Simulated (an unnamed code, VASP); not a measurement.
**One calculation of Al3BN2, two programs**

INCAR

```
SYSTEM = Al3BN2
  ALGO = Normal
  EDIFF = 1E-6
  EDIFFG = -0.04
  ENCUT = 600
  GGA = PE
  IBRION = 2
  ISIF = 3
  ISMEAR = 0
  LASPH = .TRUE.
  LCHARG = .FALSE.
  LREAL = .FALSE.
  LWAVE = .FALSE.
  NELM = 80
  NSW = 90
  PREC = Accurate
  SIGMA = 0.1
```

File KPOINTS:

```
k-points
0
G
  4 4 6
  0 0 0
```

POSCAR

```
Al3BN2
1.0
    3.2695105000     -3.5089674400      0.0000000000
    3.2695105000      3.5089674400      0.0000000000
    0.0000000000      0.0000000000      3.5287367300
Al B N
3 1 2
Direct
    0.0000000000      0.0000000000      0.5000000000
    0.8161750700      0.8161750700      0.0000000000
    0.1838249300      0.1838249300      0.0000000000
    0.5000000000      0.5000000000      0.5000000000
    0.1509892300      0.8490107700      0.0000000000
    0.8490107700      0.1509892300      0.0000000000
```

Input for the unnamed code:

```yaml
crystal:
  lattice:
    - [3.2695105, -3.50896744, 0.0]
    - [3.2695105, 3.50896744, 0.0]
    - [0.0, 0.0, 3.52873673]
  atoms:
    - { symbol: Al, position: [0.0, 0.0, 0.5] }
    - { symbol: Al, position: [0.81617507, 0.81617507, 0.0] }
    - { symbol: Al, position: [0.18382493, 0.18382493, 0.0] }
    - { symbol: B, position: [0.5, 0.5, 0.5] }
    - { symbol: "N", position: [0.15098923, 0.84901077, 0.0] }
    - { symbol: "N", position: [0.84901077, 0.15098923, 0.0] }
basis:
  ecutwfc: 420
kpoints:
  mp_grid: { grid: [4, 4, 6] }
hamiltonian:
  xc: pbe
scf:
  occupations: { method: gaussian, width: 0.1 }
  lower_state_search: "off"
output:
  forces: true
  stress: true
  eigenvalues: true
relax:
  adjacent_minimum: "off"
  f_tol: 0.04
  max_steps: 70
  cell: { stress_tol: 0.4 }
```

Alike in both runs: task relaxation of cell and atoms; functional PBE; k mesh 4 × 4 × 6; occupations gaussian, width 0.1 eV; no spin polarisation.

|  | VASP | unnamed code |
| --- | --- | --- |
| version | VASP 6.6.1 | unnamed code |
| potentials or method | VASP PAW PBE potentials, release 64 (Al, B, N), cutoff 600 eV | scalar-relativistic, plane waves, PAW |
| valence electrons in the cell | 22 | 22 |

The unnamed code gave:

```
gap on the k mesh at the Fermi level, each at its own relaxed structure (eV) : none
relaxed volume (Å³/atom)                                                     : 11.06
relaxed cell length with the largest relative difference (Å)                 : 3.741
```

**Question.** Which values does VASP return?

**Answer.** gap on the k mesh at the Fermi level, each at its own relaxed structure (eV): none; relaxed volume (Å³/atom): 11.06; relaxed cell length with the largest relative difference (Å): 3.736.

A gap of «none» marks a metal or a gap that the smearing closes.

Noted on VASP's run: the volume moved by over 15 %.

Time and hardware:

- unnamed code: 44 s of wall time on 1 thread of an Intel Xeon at 2.7 GHz, started by `dft run input.yaml --threads 1 --pin off --max-ram 2560MiB --backend cpu --events-out ev --progress --plain --runs-dir out`.

Each time is that of a single run on a host shared with other jobs, which can slow it. The unnamed code's time covers its whole relaxation, of 13 steps. The unnamed code was a development build. These times show the scale of the cost.
